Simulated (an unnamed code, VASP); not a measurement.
## InGaAs2: VASP beside the unnamed code

POSCAR

```
InGaAs2
1.0
    4.0286837021      0.0000000000      0.0000000000
    0.0000000000      4.0286837021      0.0000000000
    0.0000000000      0.0000000000      6.0879296246
In Ga As
1 1 2
Direct
    0.0000000000      0.0000000000      0.5000000000
    0.5000000000      0.5000000000      0.0000000000
    0.5000000000      0.0000000000      0.7701429679
    0.0000000000      0.5000000000      0.2298570321
```

Contents of INCAR.step1:

```
SYSTEM = InGaAs2
PREC     = Accurate       ! precision mode
ENCUT    = 520            ! plane-wave cutoff, eV
ISMEAR   = 0              ! smearing method
SIGMA    = 0.01           ! smearing width, eV
LREAL    = .False.        ! projectors in reciprocal space
LASPH    = .True.         ! aspherical terms in the spheres
NELM     = 100            ! most SCF steps
NBANDS   = 26             ! bands
GGA      = PE             ! functional
ALGO     = Normal         ! electronic algorithm
EDIFF    = 1E-4           ! SCF threshold, eV
LWAVE    = .True.         ! write WAVECAR
LCHARG   = .False.        ! write CHGCAR
```

Contents of INCAR.step2:

```
SYSTEM = InGaAs2
PREC     = Accurate       ! precision mode
ENCUT    = 520            ! plane-wave cutoff, eV
EDIFF    = 1E-7           ! SCF threshold, eV
ISMEAR   = 0              ! smearing method
SIGMA    = 0.01           ! smearing width, eV
LREAL    = .False.        ! projectors in reciprocal space
LASPH    = .True.         ! aspherical terms in the spheres
NELM     = 100            ! most SCF steps
ALGO     = Normal         ! electronic algorithm
ISIF     = 2              ! what is computed and relaxed
LWAVE    = .False.        ! write WAVECAR
LCHARG   = .False.        ! write CHGCAR
METAGGA  = R2SCAN         ! meta-GGA
LMIXTAU  = .True.       
NBANDS   = 26             ! bands
ISTART   = 1
```

File KPOINTS:

```
regular mesh
0
Gamma
  8 8 6
  0 0 0
```

Input for the unnamed code:

```yaml
crystal:
  lattice:
    - [4.0286837021, 0.0, 0.0]
    - [0.0, 4.0286837021, 0.0]
    - [0.0, 0.0, 6.0879296246]
  atoms:
    - { symbol: In, position: [0.0, 0.0, 0.5] }
    - { symbol: Ga, position: [0.5, 0.5, 0.0] }
    - { symbol: As, position: [0.5, 0.0, 0.7701429679] }
    - { symbol: As, position: [0.0, 0.5, 0.2298570321] }
basis:
  ecutwfc: 500
kpoints:
  mp_grid: { grid: [8, 8, 6] }
  band_path: { path: [VBM, CBM], npoints: 2 }
hamiltonian:
  xc: r2scan
scf:
  occupations: { method: gaussian, width: 0.01 }
output:
  forces: true
  stress: true
  eigenvalues: true
checkpoint:
  read: start.run
  write: ck
  compress: false
  write_wavefunctions: false
  write_every: 100000
```

Alike in both runs: task single point; functional r2SCAN; k mesh 8 × 8 × 6; occupations gaussian, width 0.01 eV; no spin polarisation.

|  | VASP | unnamed code |
| --- | --- | --- |
| version | VASP 6.6.1 | unnamed code |
| potentials or method | VASP PAW PBE potentials, release 64 (In_d, Ga_d, As) | scalar-relativistic, plane waves, PAW |
| plane-wave cutoff (eV) | 520 | 500 |
| valence electrons in the cell | 36 | 56 |

|  | VASP | unnamed code | unnamed code less VASP |
| --- | --- | --- | --- |
| gap on the k mesh at the Fermi level (eV) | 0.37 | 0.38 | +0.010 |
| least direct gap on the mesh (eV) | 0.37 | 0.38 | +0.010 |
| pressure (GPa) | 2.2 | 2.2 | -0.04 |
| traceless stress, the component that is largest in VASP (GPa) | -2.15 | -2.15 | -0.003 |

VASP's potentials were made for PBE, not for r2SCAN. The functional is the same, so the differences come from potentials, cutoffs and numerics. VASP's potentials hold 36 valence electrons a cell and the unnamed code's 56, so a difference there can come from the potentials and not from the codes.

How long it took:

|  | VASP | unnamed code |
| --- | --- | --- |
| wall time | not given | 44 s |
| run on | 1 core | 1 thread |
| processor | Intel Xeon 6975P-C (Granite Rapids) | Intel Xeon Platinum 8488C (Sapphire Rapids) |
| launch command | `mpirun -np 1 vasp_std > vasp.out` | `dft run input.yaml --threads 1 --pin off --max-ram 2560MiB --backend cpu --events-out ev --progress --plain --runs-dir out` |

Each run was timed once on a host shared with other jobs, which can slow it. A run may also have computed things that aren't shown. The unnamed code was a development build.
